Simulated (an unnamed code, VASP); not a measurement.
## SnO: VASP beside the unnamed code

Contents of INCAR:

```
PREC = Accurate
ENCUT = 1340
EDIFF = 1E-6
ISMEAR = 0
SIGMA = 0.1
LREAL = F
LASPH = T
NELM = 120
ALGO = Normal
ISIF = 2
LWAVE = F
LCHARG = F
GGA = PE
NBANDS = 50
GGA_COMPAT = F
```

Contents of KPOINTS:

```
regular mesh
0
Gamma
  4 4 2
```

POSCAR

```
SnO
1.0
    2.7369120100     -2.7377960700      0.0000000000
    2.7369120100      2.7377960700      0.0000000000
    0.0000000000      0.0000000000     10.2219600700
Sn O
4 4
Direct
    0.7365469900      0.2634530100      0.8638579900
    0.2634530100      0.7365469900      0.1361420100
    0.7634530100      0.2365469900      0.3638579900
    0.2365469900      0.7634530100      0.6361420100
    0.2619440000      0.2380560000      0.2500000000
    0.7380560000      0.7619440000      0.7500000000
    0.2380560000      0.2619440000      0.7500000000
    0.7619440000      0.7380560000      0.2500000000
```

Input for the unnamed code:

```yaml
crystal:
  lattice:
    - [2.73691201, -2.73779607, 0.0]
    - [2.73691201, 2.73779607, 0.0]
    - [0.0, 0.0, 10.22196007]
  atoms:
    - { symbol: Sn, position: [0.73654699, 0.26345301, 0.86385799] }
    - { symbol: Sn, position: [0.26345301, 0.73654699, 0.13614201] }
    - { symbol: Sn, position: [0.76345301, 0.23654699, 0.36385799] }
    - { symbol: Sn, position: [0.23654699, 0.76345301, 0.63614201] }
    - { symbol: O, position: [0.261944, 0.238056, 0.25] }
    - { symbol: O, position: [0.738056, 0.761944, 0.75] }
    - { symbol: O, position: [0.238056, 0.261944, 0.75] }
    - { symbol: O, position: [0.761944, 0.738056, 0.25] }
basis:
  ecutwfc: 420
kpoints:
  mp_grid: { grid: [4, 4, 2] }
hamiltonian:
  xc: pbe
scf:
  occupations: { method: gaussian, width: 0.1 }
  lower_state_search: "off"
output:
  forces: true
  stress: true
  eigenvalues: true
```

Alike in both runs: task single point; functional PBE; k mesh 4 × 4 × 2; occupations gaussian, width 0.1 eV; no spin polarisation.

```csv
,VASP,unnamed code
version,VASP 6.6.1,unnamed code
potentials or method,"VASP PAW PBE potentials, release 64 (Sn_d, O_h)","scalar-relativistic, plane waves, PAW"
plane-wave cutoff (eV),1340,420
valence electrons in the cell,80,80
```

```tsv
	VASP	unnamed code	unnamed code less VASP
gap on the k mesh at the Fermi level (eV)	0.54	0.53	-0.010
least direct gap on the mesh (eV)	1.75	1.79	+0.043
pressure (GPa)	-0.2	-0.3	-0.12
traceless stress, the component that is largest in VASP (GPa)	-0.03	-0.05	-0.027
rms of the force components (eV/Å)	0.021	0.041	+0.0201
```

Atom by atom the forces differ by 0.028 eV/Å (rms over components). The functional is the same, so the differences come from potentials, cutoffs and numerics.

Cost of the runs:

- unnamed code: 3.1 s of wall time on 1 thread of an Intel Xeon 6975P-C (Granite Rapids), started by `dft run input.yaml --threads 1 --pin off --max-ram 2560MiB --backend cpu --events-out ev --progress --plain --runs-dir out`.

Each time is that of a single run on a host shared with other jobs, which can slow it. A time includes anything else that the run computed. The unnamed code was a development build. These times show the scale of the cost.
